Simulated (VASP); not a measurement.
# RbCd (P1) in VASP: single point with PBE

Aim: the single point of RbCd with PBE.

Everything below comes from runs of VASP 6.6.1. Logs are shortened: lines on timing, memory, paths and dates and some standing lists are left out, and cuts for length are marked.

## Step 1: The cell of the first run

The typed cell holds 4 atoms: a = 4.652 Å, b = 4.593 Å, c = 8.786 Å, α = 90.43°, β = 89.64°, γ = 89.57°.

## Step 2: Single point, PBE

INCAR reads:

```
ALGO = Fast
EDIFF = 1E-7
ENCUT = 520
GGA = PE
ISIF = 2
ISMEAR = 0
LASPH = True
LCHARG = False
LREAL = False
LWAVE = False
NBANDS = 29
NELM = 60
PREC = Accurate
SIGMA = 0.2
```

KPOINTS reads:

```
k-points
0
Gamma
  6 6 4
```

POSCAR reads:

```
RbCd
1.0
    0.0149995938      4.6516621645      0.0181648420
   -0.0170028099      0.0168266188      4.5931772670
    8.7858780693      0.0276940032     -0.0338601669
Rb Cd
2 2
Direct
    0.5003942925      0.5027483399      0.2511869155
    0.4969741188      0.4998318552      0.7502627905
    0.0027072924     -0.0004819546     -0.0015947781
   -0.0000757036     -0.0020982406      0.5001450722
```

Potentials or basis: VASP PAW PBE potentials, release 64 (Rb_sv, Cd).

The run is started by

```sh
> cat potpaw_PBE.64/Rb_sv/POTCAR potpaw_PBE.64/Cd/POTCAR > POTCAR
> mpirun -np 1 vasp_std > vasp.out
```

OUTCAR:

```text
EDIFF = 1E-7
   ENCUT = 520
   GGA = PE
   ISIF = 2
   ISMEAR = 0
   LASPH = True
   LREAL = False
   NELM = 60
   PREC = Accurate

 ion  position               nearest neighbor table
   1  0.500  0.503  0.251-   4 3.89   4 3.93   3 3.94   3 3.94   4 3.95   4 3.96   3 3.96   3 3.96
                             2 4.38   2 4.40
   2  0.497  0.500  0.750-   3 3.88   4 3.92   3 3.93   4 3.93   4 3.94   3 3.95   3 3.95   4 3.95
                             1 4.38   1 4.40
   3  0.003  1.000  0.998-   2 3.88   2 3.93   1 3.94   1 3.94   2 3.95   2 3.95   1 3.96   1 3.96

   4  1.000  0.998  0.500-   1 3.89   2 3.92   1 3.93   2 3.93   2 3.94   1 3.95   2 3.95   1 3.96

  LATTYP: Found a triclinic cell.
 ALAT       =     6.5125619673
 B/A-ratio  =     0.7052891905
 C/A-ratio  =     1.5305114652
 COS(alpha) =     0.0031232604
 COS(beta)  =     0.3395477509
 COS(gamma) =     0.6998919731

  Lattice vectors:

 A1 = (  -0.0320024037,  -4.6348355457,   4.5750124250)
 A2 = (  -0.0170028099,   0.0168266188,   4.5931772670)
 A3 = (  -8.8008776631,  -4.6793561677,   0.0156953249)

Analysis of symmetry for initial positions (statically):
=====================================================================
 Subroutine PRICEL returns:
 Original cell was already a primitive cell.

 Routine SETGRP: Setting up the symmetry group for a
 triclinic supercell.

 Subroutine GETGRP returns: Found  1 space group operations
 (whereof  1 operations were pure point group operations)
 out of a pool of  2 trial point group operations.

The static configuration has the point symmetry C_1 .

Analysis of symmetry for dynamics (positions and initial velocities):
=====================================================================
 Subroutine PRICEL returns:
 Original cell was already a primitive cell.

 Routine SETGRP: Setting up the symmetry group for a
 triclinic supercell.

 Subroutine GETGRP returns: Found  1 space group operations
 (whereof  1 operations were pure point group operations)
 out of a pool of  2 trial point group operations.

The dynamic configuration has the point symmetry C_1 .

 Subroutine INISYM returns: Found  1 space group operations
 (whereof  1 operations are pure point group operations),
 and found     1 'primitive' translations

----------------------------------------------------------------------------------------

                                     Primitive cell

  volume of cell :     187.7110

  direct lattice vectors                    reciprocal lattice vectors
     0.014999594  4.651662165  0.018164842    -0.000680691  0.214982199 -0.000790084
    -0.017002810  0.016826619  4.593177267     0.000841768 -0.000852917  0.217720459
     8.785878069  0.027694003 -0.033860167     0.113821808 -0.000368677  0.000422691

  length of vectors
     4.651721815  4.593239558  8.785986963     0.214984729  0.217723757  0.113823189

  position of ions in fractional coordinates (direct lattice)
     0.500394292  0.502748340  0.251186915
     0.496974119  0.499831855  0.750262791
     0.002707292  0.999518045  0.998405222
     0.999924296  0.997901759  0.500145072

  ion indices of the primitive-cell ions
   primitive index   ion index
                 1           1
                 2           2
                 3           3
                 4           4

----------------------------------------------------------------------------------------

 KPOINTS: k-points

Automatic generation of k-mesh.
 Grid dimensions read from file:
 generate k-points for:    6    6    4

 Generating k-lattice:

  Cartesian coordinates                     Fractional coordinates (reciprocal lattice)
    -0.000113449  0.035830367 -0.000131681     0.166666667 -0.000000000 -0.000000000
     0.000140295 -0.000142153  0.036286743     0.000000000  0.166666667 -0.000000000
     0.028455452 -0.000092169  0.000105673    -0.000000000  0.000000000  0.250000000

  Length of vectors
     0.035830788  0.036287293  0.028455797

  Shift w.r.t. Gamma in fractional coordinates (k-lattice)
     0.000000000  0.000000000  0.000000000

 Subroutine IBZKPT returns following result:
 ===========================================

 Found     76 irreducible k-points:

 Following reciprocal coordinates:
            Coordinates               Weight
  0.000000  0.000000  0.000000      1.000000
  0.166667 -0.000000  0.000000      2.000000
  0.333333 -0.000000  0.000000      2.000000
  0.500000  0.000000 -0.000000      1.000000
 -0.000000  0.166667  0.000000      2.000000
  0.166667  0.166667  0.000000      2.000000
[... 16 lines left out ...]
  0.333333  0.000000  0.250000      2.000000
  0.500000 -0.000000  0.250000      2.000000
 [... further k-points ...]
   k-points           NKPTS =     76   k-points in BZ     NKDIM =     76   number of bands    NBANDS=     29
   number of dos      NEDOS =    301   number of ions     NIONS =      4
   total plane-waves  NPLWV =  90720
   dimension x,y,z NGX =    36 NGY =   36 NGZ =   70
   dimension x,y,z NGXF=    72 NGYF=   72 NGZF=  140
   ions per type =               2   2
   NGX,Y,Z   is equivalent  to a cutoff of  12.87, 13.03, 13.25 a.u.
   NGXF,Y,Z  is equivalent  to a cutoff of  25.73, 26.06, 26.49 a.u.
 SYSTEM =  unknown system
   PREC   = accura    normal or accurate (medium, high low for compatibility)
   ISTART =      0    job   : 0-new  1-cont  2-samecut
   ICHARG =      2    charge: 1-file 2-atom 10-const
   ISPIN  =      1    spin polarized calculation?
   LNONCOLLINEAR =      F non collinear calculations
   LSORBIT =      F    spin-orbit coupling
   LASPH  =      T    aspherical Exc in radial PAW
   ENCUT  =  520.0 eV  38.22 Ry    6.18 a.u.   8.65  8.54 16.34*2*pi/ulx,y,z
   NELM   =     60;   NELMIN=  2; NELMDL= -5     # of ELM steps
   EDIFF  = 0.1E-06   stopping-criterion for ELM
   LREAL  =      F    real-space projection
   EDIFFG = 0.1E-05   stopping-criterion for IOM
   NSW    =      0    number of steps for IOM
   IBRION =     -1    ionic relax: 0-MD 1-quasi-New 2-CG
   NFREE  =      0    steps in history (QN), initial steepest desc. (CG)
   ISIF   =      2    stress and relaxation
   ISYM   =      2    0-nonsym 1-usesym 2-fastsym
   POTIM  = 0.5000    time-step for ionic-motion
   TEBEG  =    0.0;   TEEND  =   0.0 temperature during run
   PSTRESS=    0.0 pullay stress
   NELECT =      42.0000    total number of electrons
   NUPDOWN=      -1.0000    fix difference up-down
   EMIN   =  10.00;   EMAX   =-10.00  energy-range for DOS
   EFERMI =   0.00;   METHOD = LEGACY
   ISMEAR =     0;   SIGMA  =   0.20  broadening in eV -4-tet -1-fermi 0-gaus
   EFERMI_NEDOS =   21; number of points for ismear=-14 and -15
   IALGO  =     68    algorithm
   IMIX   =      4    mixing-type and parameters
     AMIX     =   0.40;   BMIX     =  1.00
     AMIX_MAG =   1.60;   BMIX_MAG =  1.00
  volume/ion in A,a.u.               =      46.93       316.68
  Fermi-wavevector in a.u.,A,eV,Ry     =   0.993866  1.878135 13.439434  0.987771
  Thomas-Fermi vector in A             =   2.125778
   LORBIT       =      0    0 simple, 1 ext, 2 COOP (PROOUT), +10 PAW based schemes
   GGA     = PE    functional components
   LHFCALC =     F    Hartree Fock is set to
   AEXX    =    0.0000 exact exchange contribution
   IVDW    =     0    specifies the selected vdW correction
   LEPSILON=     F    determine dielectric tensor
   LRPA    =     F    only Hartree local field effects (RPA)
 non-spin polarized calculation
 RMM-DIIS sequential band-by-band and
 Gauss-broadening in eV      SIGMA  =   0.20
  energy-cutoff  :      520.00
  volume of cell :      187.71
 maximum number of plane-waves:      5079
 NGX is ok and might be reduce to    36
   NGX = 17   NGY = 17   NGZ = 33

 number of electron      41.9999993 magnetization

 Free energy of the ion-electron system (eV)
  ---------------------------------------------------
  ext. energy  EPLUGINS =         0.00000000
  ---------------------------------------------------
  free energy    TOTEN  =        -3.27696761 eV

  energy without entropy =       -3.20289223  energy(sigma->0) =       -3.23992992

 E-fermi :   0.7679     XC(G=0):  -7.3536

 val. band max:        0.7605784342   @ k =  -0.0000   0.3333   0.5000
 cond. band min:       0.7693905328   @ k =  -0.0000   0.5000   0.2500
 fundamental gap:      0.0088120986
 Fermi energy:         0.7678971867

 k-point     1 :       0.0000    0.0000    0.0000
  band No.  band energies     occupation
      1     -27.4720      2.00000
      2     -27.4599      2.00000
      3     -11.7267      2.00000
      4     -11.5337      2.00000
      5     -11.5289      2.00000
      6     -11.5148      2.00000
[... 21 lines left out ...]
     28       4.0804      0.00000
     29       4.3469      0.00000

 k-point     2 :       0.1667   -0.0000    0.0000
  band No.  band energies     occupation
      1     -27.4709      2.00000
      2     -27.4589      2.00000
      3     -11.7195      2.00000
      4     -11.5693      2.00000
      5     -11.5444      2.00000
      6     -11.5271      2.00000
[... 21 lines left out ...]
     28       4.2189      0.00000
     29       4.4447      0.00000

 k-point     3 :       0.3333   -0.0000    0.0000
  band No.  band energies     occupation
      1     -27.4687      2.00000
      2     -27.4568      2.00000
      3     -11.7050      2.00000
      4     -11.6394      2.00000
      5     -11.6029      2.00000
      6     -11.5230      2.00000
[... 21 lines left out ...]
     28       4.2745      0.00000
     29       5.5312      0.00000

 k-point     4 :       0.5000    0.0000   -0.0000
  band No.  band energies     occupation
      1     -27.4676      2.00000
      2     -27.4558      2.00000
      3     -11.6978      2.00000
      4     -11.6737      2.00000
      5     -11.6317      2.00000
      6     -11.5210      2.00000
[... 597 lines left out ...]
     28       4.1573      0.00000
     29       5.1744      0.00000

 k-point    23 :       0.3333    0.0000    0.2500
  band No.  band energies     occupation
      1     -27.4678      2.00000
      2     -27.4577      2.00000
      3     -11.6768      2.00000
      4     -11.6343      2.00000
      5     -11.6080      2.00000
      6     -11.5338      2.00000
[... 21 lines left out ...]
     28       4.1358      0.00000
     29       5.7549      0.00000

 k-point    24 :       0.5000   -0.0000    0.2500
  band No.  band energies     occupation
      1     -27.4667      2.00000
      2     -27.4566      2.00000
      3     -11.6700      2.00000
      4     -11.6677      2.00000
      5     -11.6377      2.00000
      6     -11.5312      2.00000
[... 21 lines left out ...]
     28       4.4782      0.00000
     29       5.5898      0.00000

 [... further k-points ...]

------------------------ aborting loop because EDIFF is reached ----------------------------------------

  FORCE on cell =-STRESS in cart. coord.  units (eV):
  Direction    XX          YY          ZZ          XY          YZ          ZX
  --------------------------------------------------------------------------------------
  -------------------------------------------------------------------------------------
  Total        0.0277315      0.1056023      0.1254651     -0.0458039     -0.0590672      0.0520562
  in kB        0.2366978      0.9013518      1.0708872     -0.3909522     -0.5041589      0.4443176
  external PRESSURE =       0.7363123 kB  Pullay stress =       0.0000000 kB

 VOLUME and BASIS-vectors are now :
 -----------------------------------------------------------------------------
  energy-cutoff  :      520.00
  volume of cell :      187.71
      direct lattice vectors                 reciprocal lattice vectors
     0.014999594  4.651662165  0.018164842    -0.000680691  0.214982199 -0.000790084
    -0.017002810  0.016826619  4.593177267     0.000841768 -0.000852917  0.217720459
     8.785878069  0.027694003 -0.033860167     0.113821808 -0.000368677  0.000422691

 POSITION                                       TOTAL-FORCE (eV/Angst)
 -----------------------------------------------------------------------------------
      2.20586      2.34308      2.30980        -0.014347      0.004279     -0.012342
      6.59067      2.34094      2.27944        -0.003369      0.014016     -0.004752
      8.75491      0.05706      4.55721         0.008722     -0.014128      0.006127
      4.39224      4.68195      4.58477         0.008994     -0.004167      0.010967
 -----------------------------------------------------------------------------------
    total drift:                                0.000055      0.000140     -0.000603

  FREE ENERGIE OF THE ION-ELECTRON SYSTEM (eV)
  ---------------------------------------------------
  free  energy   TOTEN  =        -3.2769676099 eV

  energy  without entropy=       -3.2028922283  energy(sigma->0) =       -3.23992992
```

It took 9.7 min on 1 thread of Intel Xeon Platinum 8375C at 2.90GHz (Ice Lake), shared host; peak memory 0.52 GiB.

What came out:

```
Free energy            : -3.2770 eV
Pressure               : 0.1 GPa
Largest force          : 0.019 eV/Å
Band gap on the k mesh : zero (bands 21 and 22 overlap by 1.51 eV)
```

Forces in eV/Å, atoms in the order of the input:
```
Rb  -0.014  0.004 -0.012
Rb  -0.003  0.014 -0.005
Cd   0.009 -0.014  0.006
Cd   0.009 -0.004  0.011
```
